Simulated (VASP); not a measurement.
# TiTe (P6_3/mmc) in VASP: single point with PBEsol

Aim: the single point of TiTe with PBEsol.

All numbers are computed with VASP 6.6.1; they aren't measurements. Logs are shortened: lines on timing, memory, paths and dates and some standing lists are left out, and cuts for length are marked.

**1. The cell of the first run**

It takes space group P6_3/mmc (No. 194, hexagonal). The conventional cell has a = 3.842 Å, b = 3.842 Å, c = 6.403 Å, α = 90.00°, β = 90.00°, γ = 120.00°. Within 3.6 Å of Ti (site symmetry -3m) lie 6 Te at 2.74 Å and 2 Ti at 3.20 Å. Within 3.6 Å of Te (site symmetry -6m2) lie 6 Ti at 2.74 Å.

**2. Single point, PBEsol**

File POSCAR:

```
TiTe
1.0
    3.8420000000      0.0000000000      0.0000000000
   -1.9210000000      3.3272696000      0.0000000000
    0.0000000000      0.0000000000      6.4030000000
Ti Te
2 2
Direct
    0.0000000000      0.0000000000      0.0000000000
    0.0000000000      0.0000000000      0.5000000000
    0.3333333300      0.6666666700      0.2500000000
    0.6666666700      0.3333333300      0.7500000000
```

File INCAR.step1:

```
SYSTEM = TiTe
ALGO     = Normal         ! electronic algorithm
EDIFF    = 1E-6           ! SCF threshold, eV
ENCUT    = 400            ! plane-wave cutoff, eV
GGA      = PS             ! functional
GGA_COMPAT= .FALSE.      
ISIF     = 2              ! what is computed and relaxed
ISMEAR   = 0              ! smearing method
LASPH    = .TRUE.         ! aspherical terms in the spheres
LCHARG   = .TRUE.         ! write CHGCAR
LMAXMIX  = 4              ! l up to which the mixer works
LORBIT   = 11             ! projections on sites
LREAL    = .FALSE.        ! projectors in reciprocal space
LWAVE    = .FALSE.        ! write WAVECAR
NBANDS   = 26             ! bands
NEDOS    = 2001           ! points of the DOS
NELM     = 120            ! most SCF steps
PREC     = Accurate       ! precision mode
SIGMA    = 0.1            ! smearing width, eV
```

File KPOINTS.step1:

```
k-points
0
G
  6 6 4
  0 0 0
```

File INCAR.step2:

```
SYSTEM = TiTe
ALGO     = Normal         ! electronic algorithm
EDIFF    = 1E-6           ! SCF threshold, eV
ENCUT    = 400            ! plane-wave cutoff, eV
GGA      = PS             ! functional
GGA_COMPAT= .FALSE.      
ICHARG   = 11             ! starting density
ISIF     = 2              ! what is computed and relaxed
ISMEAR   = -5             ! smearing method
LASPH    = .TRUE.         ! aspherical terms in the spheres
LCHARG   = .FALSE.        ! write CHGCAR
LMAXMIX  = 4              ! l up to which the mixer works
LORBIT   = 11             ! projections on sites
LREAL    = .FALSE.        ! projectors in reciprocal space
LWAVE    = .FALSE.        ! write WAVECAR
NEDOS    = 2001           ! points of the DOS
NELM     = 120            ! most SCF steps
PREC     = Accurate       ! precision mode
SIGMA    = 0.1            ! smearing width, eV
```

File KPOINTS.step2:

```
k-points
0
G
  9 9 6
  0 0 0
```

Potentials or basis: VASP PAW PBE potentials, release 64 (Ti_sv, Te).

Launch:

```bash
$ cat potpaw_PBE.64/Ti_sv/POTCAR potpaw_PBE.64/Te/POTCAR > POTCAR
$ cp INCAR.step1 INCAR
$ cp KPOINTS.step1 KPOINTS
$ mpirun -np 1 vasp_std > vasp.out
$ cp INCAR.step2 INCAR
$ cp KPOINTS.step2 KPOINTS
$ mpirun -np 1 vasp_std > vasp.out
```

OUTCAR:

```text
SYSTEM = TiTe
   EDIFF = 1E-6
   ENCUT = 400
   GGA = PS
   ICHARG = 11
   ISIF = 2
   ISMEAR = -5
   LASPH = .TRUE.
   LORBIT = 11
   LREAL = .FALSE.
   NELM = 120
   PREC = Accurate

 ion  position               nearest neighbor table
   1  0.000  0.000  0.000-   3 2.74   4 2.74   3 2.74   4 2.74   4 2.74   3 2.74
   2  0.000  0.000  0.500-   3 2.74   4 2.74   3 2.74   4 2.74   4 2.74   3 2.74
   3  0.333  0.667  0.250-   1 2.74   2 2.74   1 2.74   2 2.74   1 2.74   2 2.74
   4  0.667  0.333  0.750-   1 2.74   2 2.74   1 2.74   2 2.74   1 2.74   2 2.74

  LATTYP: Found a hexagonal cell.
 ALAT       =     3.8420000000
 C/A-ratio  =     1.6665799063

  Lattice vectors:

 A1 = (   3.8420000000,   0.0000000000,   0.0000000000)
 A2 = (  -1.9210000000,   3.3272696000,   0.0000000000)
 A3 = (   0.0000000000,   0.0000000000,   6.4030000000)

Analysis of symmetry for initial positions (statically):
=====================================================================
 Subroutine PRICEL returns:
 Original cell was already a primitive cell.

 Routine SETGRP: Setting up the symmetry group for a
 hexagonal supercell.

 Subroutine GETGRP returns: Found 24 space group operations
 (whereof 12 operations were pure point group operations)
 out of a pool of 24 trial point group operations.

The static configuration has the point symmetry D_3d.
 The point group associated with its full space group is D_6h.

Analysis of symmetry for dynamics (positions and initial velocities):
=====================================================================
 Subroutine PRICEL returns:
 Original cell was already a primitive cell.

 Routine SETGRP: Setting up the symmetry group for a
 hexagonal supercell.

 Subroutine GETGRP returns: Found 24 space group operations
 (whereof 12 operations were pure point group operations)
 out of a pool of 24 trial point group operations.

The dynamic configuration has the point symmetry D_3d.
 The point group associated with its full space group is D_6h.

 Subroutine INISYM returns: Found 24 space group operations
 (whereof 12 operations are pure point group operations),
 and found     1 'primitive' translations

----------------------------------------------------------------------------------------

                                     Primitive cell

  volume of cell :      81.8519

  direct lattice vectors                    reciprocal lattice vectors
     3.842000000  0.000000000  0.000000000     0.260281104  0.150273365  0.000000000
    -1.921000000  3.327269600  0.000000000     0.000000000  0.300546731  0.000000000
     0.000000000  0.000000000  6.403000000     0.000000000  0.000000000  0.156176792

  length of vectors
     3.842000000  3.841999999  6.403000000     0.300546730  0.300546731  0.156176792

  position of ions in fractional coordinates (direct lattice)
     0.000000000  0.000000000  0.000000000
     0.000000000  0.000000000  0.500000000
     0.333333330  0.666666670  0.250000000
     0.666666670  0.333333330  0.750000000

  ion indices of the primitive-cell ions
   primitive index   ion index
                 1           1
                 2           2
                 3           3
                 4           4

----------------------------------------------------------------------------------------

 KPOINTS: k-points

Automatic generation of k-mesh.
 Grid dimensions read from file:
 generate k-points for:    9    9    6

 Generating k-lattice:

  Cartesian coordinates                     Fractional coordinates (reciprocal lattice)
     0.028920123  0.016697041  0.000000000     0.111111111 -0.000000000  0.000000000
     0.000000000  0.033394081  0.000000000     0.000000000  0.111111111  0.000000000
     0.000000000  0.000000000  0.026029465     0.000000000  0.000000000  0.166666667

  Length of vectors
     0.033394081  0.033394081  0.026029465

  Shift w.r.t. Gamma in fractional coordinates (k-lattice)
     0.000000000  0.000000000  0.000000000

 TETIRR: Found    492 inequivalent tetrahedra from     2916

 Subroutine IBZKPT returns following result:
 ===========================================

 Found     48 irreducible k-points:

 Following reciprocal coordinates:
            Coordinates               Weight
  0.000000  0.000000  0.000000      1.000000
  0.111111  0.000000  0.000000      6.000000
  0.222222 -0.000000  0.000000      6.000000
  0.333333  0.000000  0.000000      6.000000
  0.444444 -0.000000  0.000000      6.000000
  0.111111  0.111111  0.000000      6.000000
[... 16 lines left out ...]
  0.333333  0.222222  0.166667     24.000000
  0.333333  0.333333  0.166667      4.000000
 [... further k-points ...]
   k-points           NKPTS =     48   k-points in BZ     NKDIM =     48   number of bands    NBANDS=     22
   number of dos      NEDOS =   2001   number of ions     NIONS =      4
   total plane-waves  NPLWV =  32928
   dimension x,y,z NGX =    28 NGY =   28 NGZ =   42
   dimension x,y,z NGXF=    56 NGYF=   56 NGZF=   84
   ions per type =               2   2
   NGX,Y,Z   is equivalent  to a cutoff of  12.12, 12.12, 10.90 a.u.
   NGXF,Y,Z  is equivalent  to a cutoff of  24.23, 24.23, 21.81 a.u.
 SYSTEM =  TiTe
   PREC   = accura    normal or accurate (medium, high low for compatibility)
   ISTART =      0    job   : 0-new  1-cont  2-samecut
   ICHARG =     11    charge: 1-file 2-atom 10-const
   ISPIN  =      1    spin polarized calculation?
   LNONCOLLINEAR =      F non collinear calculations
   LSORBIT =      F    spin-orbit coupling
   LASPH  =      T    aspherical Exc in radial PAW
   ENCUT  =  400.0 eV  29.40 Ry    5.42 a.u.   6.27  6.27 10.44*2*pi/ulx,y,z
   NELM   =    120;   NELMIN=  2; NELMDL=  0     # of ELM steps
   EDIFF  = 0.1E-05   stopping-criterion for ELM
   LREAL  =      F    real-space projection
   EDIFFG = 0.1E-04   stopping-criterion for IOM
   NSW    =      0    number of steps for IOM
   IBRION =     -1    ionic relax: 0-MD 1-quasi-New 2-CG
   NFREE  =      0    steps in history (QN), initial steepest desc. (CG)
   ISIF   =      2    stress and relaxation
   ISYM   =      2    0-nonsym 1-usesym 2-fastsym
   POTIM  = 0.5000    time-step for ionic-motion
   TEBEG  =    0.0;   TEEND  =   0.0 temperature during run
   PSTRESS=    0.0 pullay stress
   NELECT =      36.0000    total number of electrons
   NUPDOWN=      -1.0000    fix difference up-down
   EMIN   =  10.00;   EMAX   =-10.00  energy-range for DOS
   EFERMI =   0.00;   METHOD = LEGACY
   ISMEAR =    -5;   SIGMA  =   0.10  broadening in eV -4-tet -1-fermi 0-gaus
   EFERMI_NEDOS =   21; number of points for ismear=-14 and -15
   IALGO  =     38    algorithm
   IMIX   =      4    mixing-type and parameters
     AMIX     =   0.40;   BMIX     =  1.00
     AMIX_MAG =   1.60;   BMIX_MAG =  1.00
  volume/ion in A,a.u.               =      20.46       138.09
  Fermi-wavevector in a.u.,A,eV,Ry     =   1.244991  2.352691 21.089049  1.550001
  Thomas-Fermi vector in A             =   2.379233
   LORBIT       =     11    0 simple, 1 ext, 2 COOP (PROOUT), +10 PAW based schemes
   GGA     = PS    functional components
   LHFCALC =     F    Hartree Fock is set to
   AEXX    =    0.0000 exact exchange contribution
   IVDW    =     0    specifies the selected vdW correction
   LEPSILON=     F    determine dielectric tensor
   LRPA    =     F    only Hartree local field effects (RPA)
 non-spin polarized calculation
 Fermi weights with tetrahedron method with Bloechl corrections
  energy-cutoff  :      400.00
  volume of cell :       81.85
 maximum number of plane-waves:      1521
 NGX is ok and might be reduce to    28

 number of electron      36.0000001 magnetization

 Free energy of the ion-electron system (eV)
  ---------------------------------------------------
  ext. energy  EPLUGINS =         0.00000000
  ---------------------------------------------------
  free energy    TOTEN  =       -26.18300809 eV

  energy without entropy =      -26.18300809  energy(sigma->0) =      -26.18300809

 E-fermi :  10.1126     XC(G=0): -11.1614

 val. band max:       10.1343580120   @ k =   0.2222   0.2222   0.1667
 cond. band min:       9.9980092987   @ k =   0.1111   0.1111   0.5000
 fundamental gap:     -0.1363487133
 Fermi energy:        10.1125962463

 k-point     1 :       0.0000    0.0000    0.0000
  band No.  band energies     occupation
      1     -46.9760      2.00000
      2     -46.9618      2.00000
      3     -23.4303      2.00000
      4     -23.4303      2.00000
      5     -23.4168      2.00000
      6     -23.4120      2.00000
[... 14 lines left out ...]
     21       9.6654      1.82285
     22      11.0429      0.00000

 k-point     2 :       0.1111    0.0000    0.0000
  band No.  band energies     occupation
      1     -46.9753      2.00000
      2     -46.9613      2.00000
      3     -23.4360      2.00000
      4     -23.4316      2.00000
      5     -23.4166      2.00000
      6     -23.4151      2.00000
[... 14 lines left out ...]
     21      10.3288      0.03419
     22      11.0388      0.00000

 k-point     3 :       0.2222   -0.0000    0.0000
  band No.  band energies     occupation
      1     -46.9746      2.00000
      2     -46.9603      2.00000
      3     -23.4503      2.00000
      4     -23.4351      2.00000
      5     -23.4280      2.00000
      6     -23.4152      2.00000
[... 14 lines left out ...]
     21      10.8124      0.00000
     22      11.0271      0.00000
[... 476 lines left out ...]
 k-point    23 :       0.3333    0.2222    0.1667
  band No.  band energies     occupation
      1     -46.9718      2.00000
      2     -46.9595      2.00000
      3     -23.4693      2.00000
      4     -23.4517      2.00000
      5     -23.4460      2.00000
      6     -23.4307      2.00000
[... 14 lines left out ...]
     21      10.9906      0.00000
     22      11.2522      0.00000

 k-point    24 :       0.3333    0.3333    0.1667
  band No.  band energies     occupation
      1     -46.9716      2.00000
      2     -46.9593      2.00000
      3     -23.4622      2.00000
      4     -23.4622      2.00000
      5     -23.4397      2.00000
      6     -23.4397      2.00000
[... 14 lines left out ...]
     21      10.8140      0.00000
     22      10.9519      0.00000

 [... further k-points ...]
[... 5 lines left out ...]
  --------------------------------------------------------------------------------------
  -------------------------------------------------------------------------------------
  Total        0.6609419      0.6609419      3.5824801      0.0000000      0.0000000      0.0000000
  in kB       12.9373409     12.9373409     70.1238117      0.0000000      0.0000000      0.0000000
  external PRESSURE =      31.9994978 kB  Pullay stress =       0.0000000 kB

 VOLUME and BASIS-vectors are now :
 -----------------------------------------------------------------------------
  energy-cutoff  :      400.00
  volume of cell :       81.85
      direct lattice vectors                 reciprocal lattice vectors
     3.842000000  0.000000000  0.000000000     0.260281104  0.150273365  0.000000000
    -1.921000000  3.327269600  0.000000000     0.000000000  0.300546731  0.000000000
     0.000000000  0.000000000  6.403000000     0.000000000  0.000000000  0.156176792

 POSITION                                       TOTAL-FORCE (eV/Angst)
 -----------------------------------------------------------------------------------
      0.00000      0.00000      0.00000         0.000000      0.000000     -0.000000
      0.00000      0.00000      3.20150         0.000000      0.000000     -0.000000
     -0.00000      2.21818      1.60075         0.000000     -0.000000      0.000000
      1.92100      1.10909      4.80225        -0.000000      0.000000     -0.000000
 -----------------------------------------------------------------------------------
    total drift:                               -0.000000     -0.000000      0.000000

  FREE ENERGIE OF THE ION-ELECTRON SYSTEM (eV)
  ---------------------------------------------------
  free  energy   TOTEN  =       -26.1830080882 eV

  energy  without entropy=      -26.1830080882  energy(sigma->0) =      -26.18300809

 total charge

# of ion       s       p       d       tot
------------------------------------------
    1        2.149   6.104   2.069  10.321
    2        2.149   6.104   2.069  10.321
    3        1.335   2.117   0.094   3.546
    4        1.335   2.117   0.094   3.546
--------------------------------------------------
tot          6.967  16.442   4.327  27.735
```

Run time: 63 s. Hardware: 1 thread of Intel Xeon (Emerald Rapids), shared host; peak memory 0.2 GiB.

What came out:

| Property | Result |
| --- | --- |
| Valence electrons inside the program's atomic spheres | Ti 10.32; Te 3.55 |

Caveat: the PAW data sets were made with another functional, which shifts forces and pressure a little; spin-orbit coupling is left out, which moves the levels of the heavy elements.
